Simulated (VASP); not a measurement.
CaIn2As2, 10 atoms in the cell. The typed cell holds 10 atoms: a = 4.161 Å, b = 4.160 Å, c = 17.528 Å, α = 90.00°, β = 90.00°, γ = 120.00°. 

* Program: VASP 6.6.1
* Task: single point
* Functional: PBEsol
* Potentials or basis: VASP PAW PBE potentials, release 64 (In_d, As, Ca_sv)
* Cutoff: 500 eV
* k mesh: 5 × 5 × 1, shifted
* Occupations: methfessel-paxton, width 0.1888 eV
* Spin: no spin polarisation
* Dipole correction: no
* Further INCAR settings: ALGO = Normal; EDIFF = 1e-06; NBANDS = 57

Potentials or basis: VASP PAW PBE potentials, release 64 (In_d, As, Ca_sv).

Launch:

```bash
$ cat potpaw_PBE.64/In_d/POTCAR potpaw_PBE.64/As/POTCAR potpaw_PBE.64/Ca_sv/POTCAR > POTCAR
$ mpirun -np 1 vasp_std > vasp.out
```

Hardware: 1 thread of Intel(R) Xeon(R) Platinum 8375C CPU @ 2.90GHz (Ice Lake), on a shared host.

Problem. Estimate the wall time of this run.

Solution. It took 3.4 min on 1 thread of Intel(R) Xeon(R) Platinum 8375C CPU @ 2.90GHz (Ice Lake), on a shared host, peak memory 0.42 GiB. Counts: scf iterations 15, k points 13.
